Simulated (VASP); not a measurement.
# CeCr2B2C (P4/mmm) in VASP: further runs

Aim: see how the results for CeCr2B2C move with the level of theory and the settings. Levels: revPBE, LDA. Tasks: single point.

Program: VASP 6.6.1. These are calculated values, not measurements. Logs are shortened: lines on timing, memory, paths and dates and some standing lists are left out, and cuts for length are marked.

## Step 1: The cell of the first run

The structure is tetragonal, space group P4/mmm (No. 123). Conventional cell: a = 3.763 Å, b = 3.763 Å, c = 4.956 Å, α = 90.00°, β = 90.00°, γ = 90.00°. Ce (site symmetry 4/mmm) has 2 C at 2.48 Å and 8 B at 2.88 Å and 8 Cr at 3.11 Å within 3.3 Å. Within 3.0 Å of B (site symmetry 4mm) lie 2 B at 2.22 to 2.74 Å and 4 Cr at 2.33 Å and 4 Ce at 2.88 Å and 4 C at 2.99 Å. Cr (site symmetry mmm) has 2 C at 1.88 Å and 4 B at 2.33 Å within 2.5 Å. C (site symmetry 4/mmm) has 4 Cr at 1.88 Å and 2 Ce at 2.48 Å within 2.5 Å.

## Step 2: Single point, revPBE

Contents of INCAR:

```
SYSTEM = CeCr2B2C
PREC = Accurate ; ENCUT = 520
EDIFF = 1E-6 ; ISMEAR = -1
SIGMA = 0.1 ; LREAL = .FALSE.
LASPH = .TRUE. ; NELM = 80
ALGO = Normal ; ISIF = 2
LWAVE = .FALSE. ; LCHARG = .FALSE.
GGA = RE ; NBANDS = 32
```

Contents of KPOINTS:

```
Automatic mesh
0
G
  5 5 4
  0 0 0
```

Contents of POSCAR:

```
CeCr2B2C
1.0
    3.7628760000      0.0000000000      0.0000000000
    0.0000000000      3.7628760000      0.0000000000
    0.0000000000      0.0000000000      4.9562350000
Ce B Cr C
1 2 2 1
Direct
    0.0000000000      0.0000000000      0.0000000000
    0.5000000000      0.5000000000      0.2240000000
    0.5000000000      0.5000000000      0.7760000000
    0.0000000000      0.5000000000      0.5000000000
    0.5000000000      0.0000000000      0.5000000000
    0.0000000000      0.0000000000      0.5000000000
```

Potentials or basis: VASP PAW PBE potentials, release 64 (Ce, B, Cr_pv, C).

On the command line:

```console
cat potpaw_PBE.64/Ce/POTCAR potpaw_PBE.64/B/POTCAR potpaw_PBE.64/Cr_pv/POTCAR potpaw_PBE.64/C/POTCAR > POTCAR
mpirun -np 1 vasp_std > vasp.out
```

OUTCAR:

```text
SYSTEM = CeCr2B2C
   PREC = Accurate
   ENCUT = 520
   EDIFF = 1E-6
   ISMEAR = -1
   LREAL = .FALSE.
   LASPH = .TRUE.
   NELM = 80
   ISIF = 2
   GGA = RE

 ion  position               nearest neighbor table
   1  0.000  0.000  0.000-   6 2.48   6 2.48   4 3.11   4 3.11   5 3.11   5 3.11   4 3.11   4 3.11
                             5 3.11   5 3.11
   2  0.500  0.500  0.224-   4 2.33   5 2.33   5 2.33   4 2.33
   3  0.500  0.500  0.776-   4 2.33   5 2.33   5 2.33   4 2.33
   4  0.000  0.500  0.500-   6 1.88   6 1.88   2 2.33   3 2.33   2 2.33   3 2.33   5 2.66   5 2.66
                             5 2.66   5 2.66   1 3.11   1 3.11   1 3.11   1 3.11
   5  0.500  0.000  0.500-   6 1.88   6 1.88   2 2.33   2 2.33   3 2.33   3 2.33   4 2.66   4 2.66
                             4 2.66   4 2.66   1 3.11   1 3.11   1 3.11   1 3.11
   6  0.000  0.000  0.500-   4 1.88   5 1.88   4 1.88   5 1.88   1 2.48   1 2.48

  LATTYP: Found a simple tetragonal cell.
 ALAT       =     3.7628760000
 C/A-ratio  =     1.3171401343

  Lattice vectors:

 A1 = (   3.7628760000,   0.0000000000,   0.0000000000)
 A2 = (   0.0000000000,   3.7628760000,   0.0000000000)
 A3 = (   0.0000000000,   0.0000000000,   4.9562350000)

Analysis of symmetry for initial positions (statically):
=====================================================================
 Subroutine PRICEL returns:
 Original cell was already a primitive cell.

 Routine SETGRP: Setting up the symmetry group for a
 simple tetragonal supercell.

 Subroutine GETGRP returns: Found 16 space group operations
 (whereof 16 operations were pure point group operations)
 out of a pool of 16 trial point group operations.

The static configuration has the point symmetry D_4h.

Analysis of symmetry for dynamics (positions and initial velocities):
=====================================================================
 Subroutine PRICEL returns:
 Original cell was already a primitive cell.

 Routine SETGRP: Setting up the symmetry group for a
 simple tetragonal supercell.

 Subroutine GETGRP returns: Found 16 space group operations
 (whereof 16 operations were pure point group operations)
 out of a pool of 16 trial point group operations.

The dynamic configuration has the point symmetry D_4h.

 Subroutine INISYM returns: Found 16 space group operations
 (whereof 16 operations are pure point group operations),
 and found     1 'primitive' translations

[... 98 lines left out ...]
   NSW    =      0    number of steps for IOM
   IBRION =     -1    ionic relax: 0-MD 1-quasi-New 2-CG
   NFREE  =      0    steps in history (QN), initial steepest desc. (CG)
   ISIF   =      2    stress and relaxation
   ISYM   =      2    0-nonsym 1-usesym 2-fastsym
   POTIM  = 0.5000    time-step for ionic-motion
   TEBEG  =    0.0;   TEEND  =   0.0 temperature during run
   PSTRESS=    0.0 pullay stress
   NELECT =      46.0000    total number of electrons
   NUPDOWN=      -1.0000    fix difference up-down
   EMIN   =  10.00;   EMAX   =-10.00  energy-range for DOS
   EFERMI =   0.00;   METHOD = LEGACY
   ISMEAR =    -1;   SIGMA  =   0.10  broadening in eV -4-tet -1-fermi 0-gaus
   EFERMI_NEDOS =   21; number of points for ismear=-14 and -15
   IALGO  =     38    algorithm
   IMIX   =      4    mixing-type and parameters
     AMIX     =   0.40;   BMIX     =  1.00
     AMIX_MAG =   1.60;   BMIX_MAG =  1.00
  volume/ion in A,a.u.               =      11.70        78.93
  Fermi-wavevector in a.u.,A,eV,Ry     =   1.422100  2.687380 27.516002  2.022369
  Thomas-Fermi vector in A             =   2.542840
   LORBIT       =      0    0 simple, 1 ext, 2 COOP (PROOUT), +10 PAW based schemes
   GGA     = RE    functional components
   LHFCALC =     F    Hartree Fock is set to
   AEXX    =    0.0000 exact exchange contribution
   IVDW    =     0    specifies the selected vdW correction
   LEPSILON=     F    determine dielectric tensor
   LRPA    =     F    only Hartree local field effects (RPA)
 non-spin polarized calculation
  energy-cutoff  :      520.00
  volume of cell :       70.18
 maximum number of plane-waves:      1910
 NGX is ok and might be reduce to    28
   NGX = 13   NGY = 13   NGZ = 19

 number of electron      45.9999995 magnetization

 Free energy of the ion-electron system (eV)
  ---------------------------------------------------
  ext. energy  EPLUGINS =         0.00000000
  ---------------------------------------------------
  free energy    TOTEN  =       -46.63437054 eV

  energy without entropy =      -46.45479495  energy(sigma->0) =      -46.54458274

 E-fermi :   8.8382     XC(G=0): -12.3471

 val. band max:        8.8363353559   @ k =   0.2000   0.2000   0.0000
 cond. band min:       8.8600047868   @ k =   0.4000   0.2000   0.2500
 fundamental gap:      0.0236694308
 Fermi energy:         8.8382140569

 k-point     1 :       0.0000    0.0000    0.0000
  band No.  band energies     occupation
      1     -34.4347      2.00000
      2     -34.4347      2.00000
      3     -34.1255      2.00000
      4     -34.0499      2.00000
      5     -33.9989      2.00000
      6     -33.9989      2.00000
[... 619 lines left out ...]
     31       9.9219      0.00004
     32      10.0802      0.00001

------------------------ aborting loop because EDIFF is reached ----------------------------------------

  FORCE on cell =-STRESS in cart. coord.  units (eV):
  Direction    XX          YY          ZZ          XY          YZ          ZX
  --------------------------------------------------------------------------------------
  -------------------------------------------------------------------------------------
  Total        1.5317033      1.5317033      1.2937331      0.0000000      0.0000000      0.0000000
  in kB       34.9698306     34.9698306     29.5368086      0.0000000      0.0000000      0.0000000
  external PRESSURE =      33.1588233 kB  Pullay stress =       0.0000000 kB

 VOLUME and BASIS-vectors are now :
 -----------------------------------------------------------------------------
  energy-cutoff  :      520.00
  volume of cell :       70.18
      direct lattice vectors                 reciprocal lattice vectors
     3.762876000  0.000000000  0.000000000     0.265754173  0.000000000  0.000000000
     0.000000000  3.762876000  0.000000000     0.000000000  0.265754173  0.000000000
     0.000000000  0.000000000  4.956235000     0.000000000  0.000000000  0.201766058

 POSITION                                       TOTAL-FORCE (eV/Angst)
 -----------------------------------------------------------------------------------
      0.00000      0.00000      0.00000         0.000000      0.000000      0.000000
      1.88144      1.88144      1.11020        -0.000000      0.000000     -0.330556
      1.88144      1.88144      3.84604         0.000000     -0.000000      0.330556
      0.00000      1.88144      2.47812         0.000000      0.000000      0.000000
      1.88144      0.00000      2.47812         0.000000      0.000000      0.000000
      0.00000      0.00000      2.47812         0.000000      0.000000      0.000000
 -----------------------------------------------------------------------------------
    total drift:                                0.000000      0.000000      0.000000

  FREE ENERGIE OF THE ION-ELECTRON SYSTEM (eV)
  ---------------------------------------------------
  free  energy   TOTEN  =       -46.6343705399 eV

  energy  without entropy=      -46.4547949491  energy(sigma->0) =      -46.54458274
```

OSZICAR:

```text
N       E                     dE             d eps       ncg     rms          rms(c)
[... 14 lines left out ...]
DAV:  15    -0.466385459072E+02    0.32661E-01   -0.10252E-01  1704   0.289E+00    0.771E-01
DAV:  16    -0.466357631009E+02    0.27828E-02   -0.46511E-03  1760   0.461E-01    0.453E-01
DAV:  17    -0.466347783256E+02    0.98478E-03   -0.19909E-03  1840   0.277E-01    0.235E-01
DAV:  18    -0.466344549566E+02    0.32337E-03   -0.29416E-04  1728   0.135E-01    0.114E-01
DAV:  19    -0.466344023709E+02    0.52586E-04   -0.11460E-04  1936   0.697E-02    0.625E-02
DAV:  20    -0.466343744281E+02    0.27943E-04   -0.26267E-05  1720   0.390E-02    0.268E-02
DAV:  21    -0.466343698863E+02    0.45417E-05   -0.22566E-05  1936   0.374E-02    0.998E-03
DAV:  22    -0.466343705399E+02   -0.65355E-06   -0.64913E-06  1584   0.223E-02
   1 F= -.46634371E+02 E0= -.46544583E+02  d E =-.179576E+00
```

Run time: 76 s. Hardware: 1 thread of AMD EPYC 7R43 (Zen 3), shared host; peak memory 0.16 GiB.

What came out:

| Quantity | Value |
| --- | --- |
| Free energy | -46.6344 eV |
| Pressure | 3.3 GPa |
| Largest force | 0.331 eV/Å |
| Band gap on the k mesh | zero (bands 23 and 24 overlap by 0.37 eV) |

Forces in eV/Å, atoms in the order of the input:
```
Ce   0.000  0.000  0.000
B    0.000  0.000 -0.331
B    0.000  0.000  0.331
Cr   0.000  0.000  0.000
Cr   0.000  0.000  0.000
C    0.000  0.000  0.000
```

Levels at points of the mesh, in eV from the Fermi level:
| k point | band 19 | band 20 | band 21 | band 22 | band 23 | band 24 | band 25 | band 26 | band 27 | band 28 |
| --- | --- | --- | --- | --- | --- | --- | --- | --- | --- | --- |
| (0.00, 0.00, 0.00) | -2.20 | -1.39 | -0.78 | -0.17 | 0.22 | 0.22 | 0.28 | 0.28 | 0.62 | 0.86 |
| (0.00, 0.00, 0.50) | -2.39 | -1.33 | -0.33 | -0.08 | -0.08 | 0.05 | 0.80 | 0.93 | 0.93 | 0.99 |

Caveat: the cell stands under pressure; the PAW data sets were made with another functional, which shifts forces and pressure a little; spin-orbit coupling is left out, which moves the levels of the heavy elements; the run has no spin polarisation; semilocal functionals describe open f shells poorly, which spoils levels, moments and volumes.

## Step 3: Single point, LDA

Contents of INCAR:

```
  PREC = Accurate
  ENCUT = 520
  EDIFF = 1E-6
  ISMEAR = -1
  SIGMA = 0.1
  LREAL = F
  LASPH = T
  NELM = 60
  ALGO = Normal
  ISIF = 2
  LWAVE = F
  LCHARG = F
  GGA = CA
  NBANDS = 32
```

Contents of KPOINTS:

```
Automatic mesh
0
Gamma
  5 5 4
```

POSCAR is that of step 2.

Potentials or basis: VASP PAW LDA potentials, release 64 (Ce, B, Cr_pv, C).

On the command line:

```console
cat potpaw_LDA.64/Ce/POTCAR potpaw_LDA.64/B/POTCAR potpaw_LDA.64/Cr_pv/POTCAR potpaw_LDA.64/C/POTCAR > POTCAR
mpirun -np 1 vasp_std > vasp.out
```

Run time: 1.7 min. Hardware: 1 thread of AMD EPYC 7R43 (Zen 3), shared host; peak memory 0.15 GiB.

The run converged. Its results:

```
Free energy            : -54.1459 eV
Pressure               : -9.3 GPa
Largest force          : 0.099 eV/Å
Band gap on the k mesh : zero (bands 23 and 24 overlap by 0.38 eV)
```

Forces in eV/Å, atoms in the order of the input:
```
Ce   0.000  0.000  0.000
B    0.000  0.000 -0.099
B    0.000  0.000  0.099
Cr   0.000  0.000  0.000
Cr   0.000  0.000  0.000
C    0.000  0.000  0.000
```

Stress tensor (GPa, compression positive):
```
-9.78  0.00  0.00
 0.00 -9.78  0.00
 0.00  0.00 -8.27
```

Levels at points of the mesh, in eV from the Fermi level:
| k point | band 19 | band 20 | band 21 | band 22 | band 23 | band 24 | band 25 | band 26 | band 27 | band 28 |
| --- | --- | --- | --- | --- | --- | --- | --- | --- | --- | --- |
| (0.00, 0.00, 0.00) | -2.12 | -1.38 | -0.75 | -0.14 | 0.22 | 0.22 | 0.26 | 0.26 | 0.61 | 0.88 |
| (0.00, 0.00, 0.50) | -2.42 | -1.28 | -0.33 | -0.10 | -0.10 | 0.05 | 0.82 | 0.89 | 0.89 | 0.93 |

Caveat: the cell stands under tension; spin-orbit coupling is left out, which moves the levels of the heavy elements; the run has no spin polarisation; semilocal functionals describe open f shells poorly, which spoils levels, moments and volumes. Spin polarisation is off, so any magnetic state and its effect on volume and gap are missing.
